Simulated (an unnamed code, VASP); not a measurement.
One calculation of Zr4ScO, two programs

```
Zr Sc O
1.0
     0.00000    3.50709    3.50709
     3.50709    0.00000    3.50709
     3.50709    3.50709    0.00000
Zr Sc O
4 1 1
Direct
  0.37412 0.87763 0.37412
  0.37412 0.37412 0.87763
  0.87763 0.37412 0.37412
  0.37412 0.37412 0.37412
  0.75000 0.75000 0.75000
  0.00000 0.00000 0.00000
```

Change from the starting cell: species swapped into the HoCdCu4 type (F-43m, No. 216).

Alike in both runs: task relaxation of cell and atoms; functional PBE; k mesh 4 × 4 × 4; occupations gaussian, width 0.1 eV; no spin polarisation.

|  | VASP | unnamed code |
| --- | --- | --- |
| version | VASP 6.6.1 | unnamed code |
| potentials or method | VASP PAW PBE potentials, release 64 (Zr_sv, Sc_sv, O), cutoff 600 eV | scalar-relativistic, plane waves, PAW |
| valence electrons in the cell | 65 | 65 |

|  | VASP | unnamed code | unnamed code less VASP |
| --- | --- | --- | --- |
| gap on the k mesh at the Fermi level, each at its own relaxed structure (eV) | none | none | - |
| relaxed volume (Å³/atom) | 22.40 | 22.53 | +0.139 |
| relaxed cell length with the largest relative difference (Å) | 5.749 | 5.761 | +0.0119 |

A gap of «none» marks a metal or a gap that the smearing closes.

The k mesh is coarse, so the values compare programs but aren't converged. Noted on VASP's run: the volume moved by over 15 %.

Run times:

|  | VASP | unnamed code |
| --- | --- | --- |
| wall time | not given | 21 s |
| run on | 1 core | 1 thread |
| processor | AMD EPYC 7R43 (Zen 3) | Intel Xeon 6975P-C (Granite Rapids) |
| launch command | `mpirun -np 1 vasp_std > vasp.out` | `dft run input.yaml --threads 1 --pin off --max-ram 2560MiB --backend cpu --events-out ev --progress --plain --runs-dir out` |

Each time is that of a single run on a shared host, so it is rough. The unnamed code's time covers its whole relaxation, of 9 steps. The unnamed code was a development build.
